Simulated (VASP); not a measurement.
A run of VASP 6.6.1:

File POSCAR:

```
Pd
1.0
    0.0000000000      1.9709821452      1.9709821452
    1.9709821452      0.0000000000      1.9709821452
    1.9709821452      1.9709821452      0.0000000000
Pd
1
Direct
    0.0000000000      0.0000000000      0.0000000000
```

Contents of INCAR.step1:

```
ALGO     = Normal         # electronic algorithm
EDIFF    = 1E-6           # SCF threshold, eV
ENCUT    = 400            # plane-wave cutoff, eV
GGA      = PE             # functional
GGA_COMPAT= F            
ISIF     = 2              # what is computed and relaxed
ISMEAR   = 0              # smearing method
LASPH    = T              # aspherical terms in the spheres
LCHARG   = T              # write CHGCAR
LMAXMIX  = 4              # l up to which the mixer works
LORBIT   = 11             # projections on sites
LREAL    = F              # projectors in reciprocal space
LWAVE    = F              # write WAVECAR
NBANDS   = 11             # bands
NEDOS    = 2001           # points of the DOS
NELM     = 120            # most SCF steps
PREC     = Accurate       # precision mode
SIGMA    = 0.1            # smearing width, eV
```

Contents of KPOINTS.step1:

```
k-points
0
Gamma
  18 18 18
```

The input INCAR.step2:

```
ALGO     = Normal         # electronic algorithm
EDIFF    = 1E-6           # SCF threshold, eV
ENCUT    = 400            # plane-wave cutoff, eV
GGA      = PE             # functional
GGA_COMPAT= F            
ICHARG   = 11             # starting density
ISIF     = 2              # what is computed and relaxed
ISMEAR   = -5             # smearing method
LASPH    = T              # aspherical terms in the spheres
LCHARG   = F              # write CHGCAR
LMAXMIX  = 4              # l up to which the mixer works
LORBIT   = 10             # projections on sites
LREAL    = F              # projectors in reciprocal space
LWAVE    = F              # write WAVECAR
NEDOS    = 2001           # points of the DOS
NELM     = 120            # most SCF steps
PREC     = Accurate       # precision mode
SIGMA    = 0.1            # smearing width, eV
```

Contents of KPOINTS.step2:

```
k-points
0
Gamma
  27 27 27
```

Potentials or basis: VASP PAW PBE potentials, release 64 (Pd).

The run is started by

```bash
$ cat potpaw_PBE.64/Pd/POTCAR > POTCAR
$ cp INCAR.step1 INCAR
$ cp KPOINTS.step1 KPOINTS
$ mpirun -np 1 vasp_std > vasp.out
$ cp INCAR.step2 INCAR
$ cp KPOINTS.step2 KPOINTS
$ mpirun -np 1 vasp_std > vasp.out
```

Hardware: 1 thread of Intel Xeon 8259CL, on a shared host.

Problem. Estimate the wall time of this run.

Solution. Run time: 52 s on 1 thread of Intel Xeon 8259CL, on a shared host, peak memory 0.16 GiB. Counts: k points 560.
